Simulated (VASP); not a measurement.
# SiC (F-43m) in VASP: notebook

Aim: see how the results for SiC move with the level of theory and the settings. Levels: HSE06, PBE0. Tasks: single point.

Program: VASP 6.6.1. These are calculated values, not measurements. Logs are shortened: lines on timing, memory, paths and dates and some standing lists are left out, and cuts for length are marked.

### 1 The cell of the first run

It takes space group F-43m (No. 216, cubic). Conventional cell: a = 4.356 Å, b = 4.356 Å, c = 4.356 Å, α = 90.00°, β = 90.00°, γ = 90.00°. Within 2.5 Å of Si (site symmetry -43m) lie 4 C at 1.89 Å. C (site symmetry -43m) has 4 Si at 1.89 Å within 2.5 Å.

### 2 Single point, HSE06

File POSCAR:

```
SiC
1.0
    0.0000000000      2.1780523510      2.1780523510
    2.1780523510      0.0000000000      2.1780523510
    2.1780523510      2.1780523510      0.0000000000
Si C
1 1
Direct
    0.0000000000      0.0000000000      0.0000000000
    0.2500000000      0.2500000000      0.2500000000
```

File INCAR.step1:

```
ALGO = Normal
EDIFF = 1E-5
ENCUT = 520
GGA = PE
ISIF = 2
ISMEAR = 0
LASPH = True
LCHARG = False
LREAL = False
LWAVE = True
NBANDS = 11
NELM = 80
PREC = Accurate
SIGMA = 0.01
```

File INCAR.step2:

```
ALGO = Normal
EDIFF = 1E-6
ENCUT = 520
GGA = PE
HFSCREEN = 0.2079
ISIF = 2
ISMEAR = 0
ISTART = 1
LASPH = True
LCHARG = False
LHFCALC = True
LREAL = False
LWAVE = False
NBANDS = 11
NELM = 80
PREC = Accurate
PRECFOCK = Normal
SIGMA = 0.01
```

File KPOINTS:

```
k-points
0
Gamma
  6 6 6
```

Potentials or basis: VASP PAW PBE potentials, release 64 (Si, C).

On the command line:

```
cat potpaw_PBE.64/Si/POTCAR potpaw_PBE.64/C/POTCAR > POTCAR
cp INCAR.step1 INCAR
mpirun -np 1 vasp_std > vasp.out
cp INCAR.step2 INCAR
mpirun -np 1 vasp_std > vasp.out
```

OUTCAR:

```text
EDIFF = 1E-6
   ENCUT = 520
   GGA = PE
   HFSCREEN = 0.2079
   ISIF = 2
   ISMEAR = 0
   ISTART = 1
   LASPH = True
   LHFCALC = True
   LREAL = False
   NELM = 80
   PREC = Accurate
   PRECFOCK = Normal

 ion  position               nearest neighbor table
   1  0.000  0.000  0.000-   2 1.89   2 1.89   2 1.89   2 1.89
   2  0.250  0.250  0.250-   1 1.89   1 1.89   1 1.89   1 1.89

  LATTYP: Found a face centered cubic cell.
 ALAT       =     4.3561047020

  Lattice vectors:

 A1 = (   0.0000000000,   2.1780523510,   2.1780523510)
 A2 = (   2.1780523510,   0.0000000000,   2.1780523510)
 A3 = (   2.1780523510,   2.1780523510,   0.0000000000)

Analysis of symmetry for initial positions (statically):
=====================================================================
 Subroutine PRICEL returns:
 Original cell was already a primitive cell.

 Routine SETGRP: Setting up the symmetry group for a
 face centered cubic supercell.

 Subroutine GETGRP returns: Found 24 space group operations
 (whereof 24 operations were pure point group operations)
 out of a pool of 48 trial point group operations.

The static configuration has the point symmetry T_d .

Analysis of symmetry for dynamics (positions and initial velocities):
=====================================================================
 Subroutine PRICEL returns:
 Original cell was already a primitive cell.

 Routine SETGRP: Setting up the symmetry group for a
 face centered cubic supercell.

 Subroutine GETGRP returns: Found 24 space group operations
 (whereof 24 operations were pure point group operations)
 out of a pool of 48 trial point group operations.

The dynamic configuration has the point symmetry T_d .

 Subroutine INISYM returns: Found 24 space group operations
 (whereof 24 operations are pure point group operations),
 and found     1 'primitive' translations

----------------------------------------------------------------------------------------

                                     Primitive cell

  volume of cell :      20.6650

  direct lattice vectors                    reciprocal lattice vectors
     0.000000000  2.178052351  2.178052351    -0.229562894  0.229562894  0.229562894
     2.178052351  0.000000000  2.178052351     0.229562894 -0.229562894  0.229562894
     2.178052351  2.178052351  0.000000000     0.229562894  0.229562894 -0.229562894

  length of vectors
[... 88 lines left out ...]
   ISMEAR =     0;   SIGMA  =   0.01  broadening in eV -4-tet -1-fermi 0-gaus
   EFERMI_NEDOS =   21; number of points for ismear=-14 and -15
   IALGO  =     38    algorithm
   IMIX   =      1    mixing-type and parameters
     AMIX     =   0.40;   BMIX     =  1.00
     AMIX_MAG =   1.60;   BMIX_MAG =  1.00
  volume/ion in A,a.u.               =      10.33        69.73
  Fermi-wavevector in a.u.,A,eV,Ry     =   1.193145  2.254717 19.369182  1.423595
  Thomas-Fermi vector in A             =   2.329166
   LORBIT       =      0    0 simple, 1 ext, 2 COOP (PROOUT), +10 PAW based schemes
   GGA     = PE    functional components
   LHFCALC =     T    Hartree Fock is set to
   PRECFOCK=normal    Normal, Fast or Accurate (Low or Medium for compatibility)
   ENCUT4O =  -1.0   cutoff for four orbital integrals eV
   NKREDX  =     1    reduce k-point grid by
   NKREDY  =     1    reduce k-point grid by
   NKREDZ  =     1    reduce k-point grid by
   AEXX    =    0.2500 exact exchange contribution
   HFSCREEN=    0.2079 screening length (either q_TF or 0.3 A-1)
   HFSCREENC=   0.2079 screening length for correlation (either q_TF or 0.3 A-1)
   ENCUTFOCK=  -1.0 apply spherical cutoff to Coloumb kernel
   IVDW    =     0    specifies the selected vdW correction
   LEPSILON=     F    determine dielectric tensor
   LRPA    =     F    only Hartree local field effects (RPA)
 non-spin polarized calculation
 Gauss-broadening in eV      SIGMA  =   0.01
  energy-cutoff  :      520.00
  volume of cell :       20.66
 maximum number of plane-waves:       568
  NGX = 18; NGY = 18; NGZ = 18

 number of electron       8.0000001 magnetization

 Free energy of the ion-electron system (eV)
  ---------------------------------------------------
  ext. energy  EPLUGINS =         0.00000000
  ---------------------------------------------------
  free energy    TOTEN  =       -17.41532235 eV

  energy without entropy =      -17.41532235  energy(sigma->0) =      -17.41532235

 E-fermi :   7.5683     XC(G=0):  -9.3603

 val. band max:        7.5088955836   @ k =   0.0000   0.0000   0.0000
 cond. band min:       9.7399296146   @ k =   0.5000   0.5000   0.0000
 fundamental gap:      2.2310340310
 Fermi energy:         7.5682557777

 k-point     1 :       0.0000    0.0000    0.0000
  band No.  band energies     occupation
      1      -9.4874      2.00000
      2       7.5089      2.00000
      3       7.5089      2.00000
      4       7.5089      2.00000
      5      15.0613      0.00000
      6      16.1028      0.00000
      7      16.1028      0.00000
      8      16.1028      0.00000
      9      23.5956      0.00000
     10      23.5956      0.00000
     11      25.5040      0.00000
[... 197 lines left out ...]
 k-point    16 :      -0.3333    0.5000    0.1667
  band No.  band energies     occupation
      1      -3.8913      2.00000
      2      -0.4699      2.00000
      3       2.5868      2.00000
      4       2.7745      2.00000
      5      12.5350      0.00000
      6      15.8434      0.00000
      7      19.9350      0.00000
      8      21.3824      0.00000
      9      23.6246      0.00000
     10      27.0837      0.00000
     11      30.7123      0.00000

------------------------ aborting loop because EDIFF is reached ----------------------------------------

  FORCE on cell =-STRESS in cart. coord.  units (eV):
  Direction    XX          YY          ZZ          XY          YZ          ZX
  --------------------------------------------------------------------------------------
  -------------------------------------------------------------------------------------
  Total       -0.1911469     -0.1911469     -0.1911469      0.0000000      0.0000000     -0.0000000
  in kB      -14.8198196    -14.8198196    -14.8198196      0.0000000      0.0000000     -0.0000000
  external PRESSURE =     -14.8198196 kB  Pullay stress =       0.0000000 kB

 VOLUME and BASIS-vectors are now :
 -----------------------------------------------------------------------------
  energy-cutoff  :      520.00
  volume of cell :       20.66
      direct lattice vectors                 reciprocal lattice vectors
     0.000000000  2.178052351  2.178052351    -0.229562894  0.229562894  0.229562894
     2.178052351  0.000000000  2.178052351     0.229562894 -0.229562894  0.229562894
     2.178052351  2.178052351  0.000000000     0.229562894  0.229562894 -0.229562894

 POSITION                                       TOTAL-FORCE (eV/Angst)
 -----------------------------------------------------------------------------------
      0.00000      0.00000      0.00000         0.000000     -0.000000      0.000000
      1.08903      1.08903      1.08903        -0.000000      0.000000     -0.000000
 -----------------------------------------------------------------------------------
    total drift:                                0.000000      0.000000      0.000000

  FREE ENERGIE OF THE ION-ELECTRON SYSTEM (eV)
  ---------------------------------------------------
  free  energy   TOTEN  =       -17.4153223549 eV

  energy  without entropy=      -17.4153223549  energy(sigma->0) =      -17.41532235
```

OUTCAR.step1:

```text
EDIFF = 1E-5
   ENCUT = 520
   GGA = PE
   ISIF = 2
   ISMEAR = 0
[... 434 lines left out ...]
 -----------------------------------------------------------------------------------
      0.00000      0.00000      0.00000         0.000000      0.000000      0.000000
      1.08903      1.08903      1.08903        -0.000000     -0.000000     -0.000000
 -----------------------------------------------------------------------------------
    total drift:                                0.000000      0.000000      0.000000

  FREE ENERGIE OF THE ION-ELECTRON SYSTEM (eV)
  ---------------------------------------------------
  free  energy   TOTEN  =       -15.0465215216 eV

  energy  without entropy=      -15.0465215216  energy(sigma->0) =      -15.04652152
```

Wall time 9.6 min (1 thread of Intel Xeon Platinum 8375C at 2.90GHz (Ice Lake), shared host); peak memory 0.24 GiB.

What came out:

- Free energy: -17.4153 eV
- Pressure: -1.5 GPa
- Band gap on the k mesh: 2.23 eV (least direct gap 5.73 eV)

Caveat: the PAW data sets were made with another functional, which shifts forces and pressure a little.

### 3 Single point, PBE0

POSCAR is that of step 2.

File INCAR.step1:

```
SYSTEM = SiC
  PREC = Accurate
  ENCUT = 520
  EDIFF = 1E-5
  ISMEAR = 0
  SIGMA = 0.01
  LREAL = .FALSE.
  LASPH = .TRUE.
  NELM = 80
  ALGO = Normal
  ISIF = 2
  LWAVE = .TRUE.
  LCHARG = .FALSE.
  GGA = PE
  NBANDS = 11
```

File INCAR.step2:

```
SYSTEM = SiC
  PREC = Accurate
  ENCUT = 520
  EDIFF = 1E-6
  ISMEAR = 0
  SIGMA = 0.01
  LREAL = .FALSE.
  LASPH = .TRUE.
  NELM = 80
  ALGO = Normal
  ISIF = 2
  LWAVE = .FALSE.
  LCHARG = .FALSE.
  GGA = PE
  LHFCALC = .TRUE.
  AEXX = 0.25
  PRECFOCK = Normal
  ISTART = 1
  NBANDS = 11
```

File KPOINTS:

```
regular mesh
0
G
  6 6 6
  0 0 0
```

Potentials or basis: VASP PAW PBE potentials, release 64 (Si, C).

On the command line:

```
cat potpaw_PBE.64/Si/POTCAR potpaw_PBE.64/C/POTCAR > POTCAR
cp INCAR.step1 INCAR
mpirun -np 1 vasp_std > vasp.out
cp INCAR.step2 INCAR
mpirun -np 1 vasp_std > vasp.out
```

OUTCAR:

```text
SYSTEM = SiC
   PREC = Accurate
   ENCUT = 520
   EDIFF = 1E-6
   ISMEAR = 0
   LREAL = .FALSE.
   LASPH = .TRUE.
   NELM = 80
   ISIF = 2
   GGA = PE
   LHFCALC = .TRUE.
   AEXX = 0.25
   PRECFOCK = Normal
   ISTART = 1

 ion  position               nearest neighbor table
   1  0.000  0.000  0.000-   2 1.89   2 1.89   2 1.89   2 1.89
   2  0.250  0.250  0.250-   1 1.89   1 1.89   1 1.89   1 1.89

  LATTYP: Found a face centered cubic cell.
 ALAT       =     4.3561047020

  Lattice vectors:

 A1 = (   0.0000000000,   2.1780523510,   2.1780523510)
 A2 = (   2.1780523510,   0.0000000000,   2.1780523510)
 A3 = (   2.1780523510,   2.1780523510,   0.0000000000)

Analysis of symmetry for initial positions (statically):
=====================================================================
 Subroutine PRICEL returns:
 Original cell was already a primitive cell.

 Routine SETGRP: Setting up the symmetry group for a
 face centered cubic supercell.

 Subroutine GETGRP returns: Found 24 space group operations
 (whereof 24 operations were pure point group operations)
 out of a pool of 48 trial point group operations.

[... 171 lines left out ...]
      2       7.1212      2.00000
      3       7.1212      2.00000
      4       7.1212      2.00000
      5      15.4411      0.00000
      6      16.4804      0.00000
      7      16.4804      0.00000
      8      16.4804      0.00000
      9      23.9994      0.00000
     10      23.9994      0.00000
     11      25.8880      0.00000
[... 197 lines left out ...]
 k-point    16 :      -0.3333    0.5000    0.1667
  band No.  band energies     occupation
      1      -4.3167      2.00000
      2      -0.9014      2.00000
      3       2.1724      2.00000
      4       2.3601      2.00000
      5      12.9146      0.00000
      6      16.2278      0.00000
      7      20.3386      0.00000
      8      21.7833      0.00000
      9      24.0319      0.00000
     10      27.4930      0.00000
     11      31.1146      0.00000

------------------------ aborting loop because EDIFF is reached ----------------------------------------

  FORCE on cell =-STRESS in cart. coord.  units (eV):
  Direction    XX          YY          ZZ          XY          YZ          ZX
  --------------------------------------------------------------------------------------
  -------------------------------------------------------------------------------------
  Total       -0.2160696     -0.2160696     -0.2160696     -0.0000000     -0.0000000     -0.0000000
  in kB      -16.7521008    -16.7521008    -16.7521008     -0.0000000     -0.0000000     -0.0000000
  external PRESSURE =     -16.7521008 kB  Pullay stress =       0.0000000 kB

 VOLUME and BASIS-vectors are now :
 -----------------------------------------------------------------------------
  energy-cutoff  :      520.00
  volume of cell :       20.66
      direct lattice vectors                 reciprocal lattice vectors
     0.000000000  2.178052351  2.178052351    -0.229562894  0.229562894  0.229562894
     2.178052351  0.000000000  2.178052351     0.229562894 -0.229562894  0.229562894
     2.178052351  2.178052351  0.000000000     0.229562894  0.229562894 -0.229562894

 POSITION                                       TOTAL-FORCE (eV/Angst)
 -----------------------------------------------------------------------------------
      0.00000      0.00000      0.00000         0.000000     -0.000000     -0.000000
      1.08903      1.08903      1.08903        -0.000000      0.000000      0.000000
 -----------------------------------------------------------------------------------
    total drift:                                0.000001      0.000001      0.000001

  FREE ENERGIE OF THE ION-ELECTRON SYSTEM (eV)
  ---------------------------------------------------
  free  energy   TOTEN  =       -18.4777249135 eV

  energy  without entropy=      -18.4777249135  energy(sigma->0) =      -18.47772491
```

OSZICAR.step1:

```text
N       E                     dE             d eps       ncg     rms          rms(c)
DAV:   1     0.479386953966E+01    0.47939E+01   -0.39092E+03   355   0.608E+02
DAV:   2    -0.162938600792E+02   -0.21088E+02   -0.20175E+02   421   0.113E+02
DAV:   3    -0.169105236992E+02   -0.61666E+00   -0.61583E+00   433   0.166E+01
DAV:   4    -0.169128269678E+02   -0.23033E-02   -0.23031E-02   393   0.130E+00
DAV:   5    -0.169128374215E+02   -0.10454E-04   -0.10454E-04   427   0.785E-02    0.883E+00
DAV:   6    -0.151050759726E+02    0.18078E+01   -0.64665E+00   388   0.114E+01    0.391E+00
DAV:   7    -0.150540319392E+02    0.51044E-01   -0.39271E-01   427   0.357E+00    0.179E+00
DAV:   8    -0.150462953165E+02    0.77366E-02   -0.20645E-02   391   0.956E-01    0.166E-01
DAV:   9    -0.150464064757E+02   -0.11116E-03   -0.16001E-03   423   0.229E-01    0.113E-01
DAV:  10    -0.150465195424E+02   -0.11307E-03   -0.23961E-04   400   0.939E-02    0.254E-02
DAV:  11    -0.150465215216E+02   -0.19792E-05   -0.41286E-05   409   0.332E-02
   1 F= -.15046522E+02 E0= -.15046522E+02  d E =-.297768E-16
```

Run time: 8.4 min. Hardware: 1 thread of Intel Xeon Platinum 8375C at 2.90GHz (Ice Lake), shared host; peak memory 0.14 GiB.

Results:

```
Free energy            : -18.4777 eV
Pressure               : -1.7 GPa
Band gap on the k mesh : 2.98 eV (least direct gap 6.50 eV)
```

Levels at points of the mesh, in eV from the valence-band top:
```tsv
k point	band 1	band 2	band 3	band 4	band 5	band 6	band 7	band 8
(0.00, 0.00, 0.00)	-17.04	0.00	0.00	0.00	8.32	9.36	9.36	9.36
(0.50, 0.00, 0.00)	-13.18	-9.41	-1.16	-1.16	7.41	9.25	9.25	12.34
(0.50, 0.50, 0.00)	-11.62	-8.59	-3.51	-3.51	2.98	6.13	16.75	16.75
```

Caveat: the PAW data sets were made with another functional, which shifts forces and pressure a little.
